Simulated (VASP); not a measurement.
# CuO (CsCl type) (Pm-3m) in VASP: electric field gradients with PBE

Aim: the electric field gradients of CuO (CsCl type) with PBE.

All numbers are computed with VASP 6.6.1; they aren't measurements. Logs are shortened: lines on timing, memory, paths and dates and some standing lists are left out, and cuts for length are marked.

### 1 The cell of the first run

It takes space group Pm-3m (No. 221, cubic). The conventional cell has a = 2.637 Å, b = 2.637 Å, c = 2.637 Å, α = 90.00°, β = 90.00°, γ = 90.00°. Cu (site symmetry m-3m) has 8 O at 2.28 Å and 6 Cu at 2.64 Å within 3.0 Å. O (site symmetry m-3m) has 8 Cu at 2.28 Å and 6 O at 2.64 Å within 3.0 Å.

### 2 Electric field gradients, PBE, non-collinear spin, zero start, spin-orbit coupling

Contents of INCAR:

```
PREC = Accurate
ENCUT = 520
EDIFF = 1E-8
ISMEAR = -1
SIGMA = 0.08
LREAL = False
LASPH = True
NELM = 200
ALGO = Normal
ISIF = 2
LWAVE = False
LCHARG = False
MAGMOM = 0 0 0 0 0 0
LORBIT = 11
LSORBIT = True
GGA_COMPAT = False
LORBMOM = True
LMAXMIX = 4
GGA = PE
LEFG = True
NBANDS = 29
```

Contents of KPOINTS:

```
regular mesh
0
Gamma
  12 12 12
```

Contents of POSCAR:

```
CuO
1.0
    2.6368332336      0.0000000000      0.0000000000
    0.0000000000      2.6368332336      0.0000000000
    0.0000000000      0.0000000000      2.6368332336
Cu O
1 1
Direct
    0.0000000000      0.0000000000      0.0000000000
    0.5000000000      0.5000000000      0.5000000000
```

Potentials or basis: VASP PAW PBE potentials, release 64 (Cu, O).

Command:

```
$ cat potpaw_PBE.64/Cu/POTCAR potpaw_PBE.64/O/POTCAR > POTCAR
$ mpirun -np 1 vasp_ncl > vasp.out
```

OUTCAR:

```text
PREC = Accurate
   ENCUT = 520
   EDIFF = 1E-8
   ISMEAR = -1
   LREAL = False
   LASPH = True
   NELM = 200
   ISIF = 2
   LORBIT = 11
   LSORBIT = True
   GGA = PE

 ion  position               nearest neighbor table
   1  0.000  0.000  0.000-   2 2.28   2 2.28   2 2.28   2 2.28   2 2.28   2 2.28   2 2.28   2 2.28

   2  0.500  0.500  0.500-   1 2.28   1 2.28   1 2.28   1 2.28   1 2.28   1 2.28   1 2.28   1 2.28

  LATTYP: Found a simple cubic cell.
 ALAT       =     2.6368332336

  Lattice vectors:

 A1 = (   2.6368332336,   0.0000000000,   0.0000000000)
 A2 = (   0.0000000000,   2.6368332336,   0.0000000000)
 A3 = (   0.0000000000,   0.0000000000,   2.6368332336)

Analysis of symmetry for initial positions (statically):
=====================================================================
 Subroutine PRICEL returns:
 Original cell was already a primitive cell.

 Routine SETGRP: Setting up the symmetry group for a
 simple cubic supercell.

 Subroutine GETGRP returns: Found 48 space group operations
 (whereof 48 operations were pure point group operations)
 out of a pool of 48 trial point group operations.

The static configuration has the point symmetry O_h .

Analysis of symmetry for dynamics (positions and initial velocities):
=====================================================================
 Subroutine PRICEL returns:
 Original cell was already a primitive cell.

 Routine SETGRP: Setting up the symmetry group for a
 simple cubic supercell.

 Subroutine GETGRP returns: Found 48 space group operations
 (whereof 48 operations were pure point group operations)
 out of a pool of 48 trial point group operations.

The dynamic configuration has the point symmetry O_h .

Analysis of structural, dynamic, and magnetic symmetry:
=====================================================================
 Subroutine PRICEL returns:
 Original cell was already a primitive cell.

 Routine SETGRP: Setting up the symmetry group for a
 simple cubic supercell.

 Subroutine GETGRP returns: Found 48 space group operations
 (whereof 48 operations were pure point group operations)
 out of a pool of 48 trial point group operations.

The overall configuration has the point symmetry O_h .

 Subroutine INISYM returns: Found 48 space group operations
 (whereof 48 operations are pure point group operations),
 and found     1 'primitive' translations

----------------------------------------------------------------------------------------

                                     Primitive cell

  volume of cell :      18.3336

  direct lattice vectors                    reciprocal lattice vectors
     2.636833234  0.000000000  0.000000000     0.379242793  0.000000000  0.000000000
     0.000000000  2.636833234  0.000000000     0.000000000  0.379242793  0.000000000
     0.000000000  0.000000000  2.636833234     0.000000000  0.000000000  0.379242793

  length of vectors
     2.636833234  2.636833234  2.636833234     0.379242793  0.379242793  0.379242793

  position of ions in fractional coordinates (direct lattice)
     0.000000000  0.000000000  0.000000000
     0.500000000  0.500000000  0.500000000

  ion indices of the primitive-cell ions
   primitive index   ion index
                 1           1
                 2           2

----------------------------------------------------------------------------------------

 KPOINTS: regular mesh

Automatic generation of k-mesh.
 Grid dimensions read from file:
 generate k-points for:   12   12   12

 Generating k-lattice:

  Cartesian coordinates                     Fractional coordinates (reciprocal lattice)
     0.031603566  0.000000000  0.000000000     0.083333333  0.000000000  0.000000000
     0.000000000  0.031603566  0.000000000     0.000000000  0.083333333  0.000000000
     0.000000000  0.000000000  0.031603566     0.000000000  0.000000000  0.083333333

  Length of vectors
     0.031603566  0.031603566  0.031603566

  Shift w.r.t. Gamma in fractional coordinates (k-lattice)
     0.000000000  0.000000000  0.000000000

 Subroutine IBZKPT returns following result:
 ===========================================

 Found     84 irreducible k-points:

[... 85 lines left out ...]

 number of electron      17.0000032 magnetization       0.0000000     -0.0000000     -0.0000000

 Free energy of the ion-electron system (eV)
  ---------------------------------------------------
  ext. energy  EPLUGINS =         0.00000000
  ---------------------------------------------------
  free energy    TOTEN  =        -8.65177104 eV

  energy without entropy =       -8.58944688  energy(sigma->0) =       -8.62060896

 E-fermi :   6.3078     XC(G=0): -12.7633

 val. band max:        6.2949235499   @ k =   0.4167   0.0833   0.0000
 cond. band min:       6.3140155234   @ k =   0.3333   0.1667   0.0833
 fundamental gap:      0.0190919735
 Fermi energy:         6.3078303237

 k-point     1 :       0.0000    0.0000    0.0000
  band No.  band energies     occupation
      1     -12.9202      1.00000
      2     -12.9202      1.00000
      3       3.0781      1.00000
      4       3.0781      1.00000
      5       3.0781      1.00000
      6       3.0781      1.00000
[... 757 lines left out ...]
     28      27.0259      0.00000
     29      31.6674      0.00000

 [... further k-points ...]

------------------------ aborting loop because EDIFF is reached ----------------------------------------

  FORCE on cell =-STRESS in cart. coord.  units (eV):
  Direction    XX          YY          ZZ          XY          YZ          ZX
  --------------------------------------------------------------------------------------
  -------------------------------------------------------------------------------------
  Total        0.0140435      0.0140435      0.0140435      0.0000000      0.0000000      0.0000000
  in kB        1.2272643      1.2272643      1.2272643      0.0000000      0.0000000      0.0000000
  external PRESSURE =       1.2272643 kB  Pullay stress =       0.0000000 kB

 VOLUME and BASIS-vectors are now :
 -----------------------------------------------------------------------------
  energy-cutoff  :      520.00
  volume of cell :       18.33
      direct lattice vectors                 reciprocal lattice vectors
     2.636833234  0.000000000  0.000000000     0.379242793  0.000000000  0.000000000
     0.000000000  2.636833234  0.000000000     0.000000000  0.379242793  0.000000000
     0.000000000  0.000000000  2.636833234     0.000000000  0.000000000  0.379242793

 POSITION                                       TOTAL-FORCE (eV/Angst)
 -----------------------------------------------------------------------------------
      0.00000      0.00000      0.00000         0.000000      0.000000      0.000000
      1.31842      1.31842      1.31842         0.000000      0.000000      0.000000
 -----------------------------------------------------------------------------------
    total drift:                                0.000000      0.000000      0.000000

  FREE ENERGIE OF THE ION-ELECTRON SYSTEM (eV)
  ---------------------------------------------------
  free  energy   TOTEN  =        -8.6517710450 eV

  energy  without entropy=       -8.5894468839  energy(sigma->0) =       -8.62060896

 Electric field gradients (V/A^2)
---------------------------------------------------------------------
 ion       V_xx      V_yy      V_zz      V_xy      V_xz      V_yz
---------------------------------------------------------------------
   1      -0.000    -0.000     0.000     0.000     0.000     0.000
   2       0.000     0.000    -0.000     0.000    -0.000    -0.000
---------------------------------------------------------------------

 Electric field gradients after diagonalization (V/A^2)
 (convention: |V_zz| > |V_xx| > |V_yy|)
----------------------------------------------------------------------
 ion       V_xx      V_yy      V_zz     asymmetry (V_yy - V_xx)/ V_zz
----------------------------------------------------------------------
   1      -0.000     0.000    -0.000      -0.972
   2       0.000    -0.000     0.000      -1.439
----------------------------------------------------------------------

           NMR quadrupolar parameters

 Cq : quadrupolar parameter    Cq=e*Q*V_zz/h
 eta: asymmetry parameters     (V_yy - V_xx)/ V_zz
 Q  : nuclear electric quadrupole moment in mb (millibarn)
----------------------------------------------------------------------
 ion       Cq(MHz)       eta       Q (mb)
----------------------------------------------------------------------
   1      -0.000      -0.972       1.000
   2       0.000      -1.439       1.000
----------------------------------------------------------------------

 orbital moment (x)

 # of ion     p       d       tot
 ----------------------------------------
  1         0.000   0.000   0.000
  2         0.000   0.000   0.000
 ----------------------------------------
            0.000   0.000   0.000

 orbital moment (y)

 # of ion     p       d       tot
 ----------------------------------------
  1         0.000   0.000   0.000
  2        -0.000   0.000  -0.000
 ----------------------------------------
           -0.000   0.000   0.000

 orbital moment (z)

 # of ion     p       d       tot
 ----------------------------------------
  1         0.000  -0.000  -0.000
  2         0.000   0.000   0.000
 ----------------------------------------
            0.000  -0.000  -0.000

 Spin-Orbit-Coupling matrix elements

 Ion:    1  E_soc:     -0.0223309
 l=   1
     0.0000000    -0.0001890    -0.0001890
    -0.0001890     0.0000000    -0.0001890
    -0.0001890    -0.0001890     0.0000000
 l=   2
     0.0000000    -0.0011298     0.0000000    -0.0011298    -0.0024030
    -0.0011298     0.0000000    -0.0018022    -0.0011298    -0.0006007
     0.0000000    -0.0018022     0.0000000    -0.0018022     0.0000000
    -0.0011298    -0.0011298    -0.0018022     0.0000000    -0.0006007
    -0.0024030    -0.0006007     0.0000000    -0.0006007     0.0000000
 l=   3
     0.0000000     0.0000000     0.0000000     0.0000000     0.0000000     0.0000000     0.0000000
     0.0000000     0.0000000     0.0000000     0.0000000     0.0000000     0.0000000     0.0000000
     0.0000000     0.0000000     0.0000000     0.0000000     0.0000000     0.0000000     0.0000000
     0.0000000     0.0000000     0.0000000     0.0000000     0.0000000     0.0000000     0.0000000
     0.0000000     0.0000000     0.0000000     0.0000000     0.0000000     0.0000000     0.0000000
     0.0000000     0.0000000     0.0000000     0.0000000     0.0000000     0.0000000     0.0000000
     0.0000000     0.0000000     0.0000000     0.0000000     0.0000000     0.0000000     0.0000000

 Ion:    2  E_soc:      0.0000486
 l=   1
     0.0000000     0.0000081     0.0000081
     0.0000081     0.0000000     0.0000081
     0.0000081     0.0000081     0.0000000
 l=   2
     0.0000000     0.0000000     0.0000000     0.0000000     0.0000000
     0.0000000     0.0000000     0.0000000     0.0000000     0.0000000
     0.0000000     0.0000000     0.0000000     0.0000000     0.0000000
     0.0000000     0.0000000     0.0000000     0.0000000     0.0000000
     0.0000000     0.0000000     0.0000000     0.0000000     0.0000000
 l=   3
     0.0000000     0.0000000     0.0000000     0.0000000     0.0000000     0.0000000     0.0000000
     0.0000000     0.0000000     0.0000000     0.0000000     0.0000000     0.0000000     0.0000000
     0.0000000     0.0000000     0.0000000     0.0000000     0.0000000     0.0000000     0.0000000
     0.0000000     0.0000000     0.0000000     0.0000000     0.0000000     0.0000000     0.0000000
     0.0000000     0.0000000     0.0000000     0.0000000     0.0000000     0.0000000     0.0000000
     0.0000000     0.0000000     0.0000000     0.0000000     0.0000000     0.0000000     0.0000000
     0.0000000     0.0000000     0.0000000     0.0000000     0.0000000     0.0000000     0.0000000

 total charge

# of ion       s       p       d       tot
------------------------------------------
    1        0.287   0.290   9.164   9.740
    2        1.598   3.267   0.000   4.865
--------------------------------------------------
tot          1.885   3.557   9.164  14.606

 magnetization (x)

# of ion       s       p       d       tot
------------------------------------------
    1       -0.000   0.000   0.000   0.000
    2       -0.000  -0.000   0.000  -0.000
--------------------------------------------------
tot         -0.000  -0.000   0.000  -0.000

 magnetization (y)

# of ion       s       p       d       tot
------------------------------------------
    1        0.000   0.000   0.000   0.000
    2       -0.000   0.000   0.000  -0.000
--------------------------------------------------
tot          0.000   0.000   0.000   0.000

 magnetization (z)

# of ion       s       p       d       tot
------------------------------------------
    1       -0.000  -0.000   0.000   0.000
    2       -0.000  -0.000   0.000  -0.000
--------------------------------------------------
tot         -0.000  -0.000   0.000  -0.000
```

It took 82 s on 1 thread of Intel Xeon 8481C, shared host; peak memory 0.21 GiB.

What came out:

```yaml
Free_energy: -8.6518 eV
Pressure: 0.1 GPa
Net_moment: 0.00 μB per cell
Largest_electric_field_gradient_by_atom: under 0.05 V/Å² on every atom
Valence_electrons_inside_the_program's_atomic_spheres: Cu 9.74; O 4.87
```

Moments on the atoms (μB; x, y, z):
```
Cu  0.00 0.00 0.00
O   0.00 0.00 0.00
```
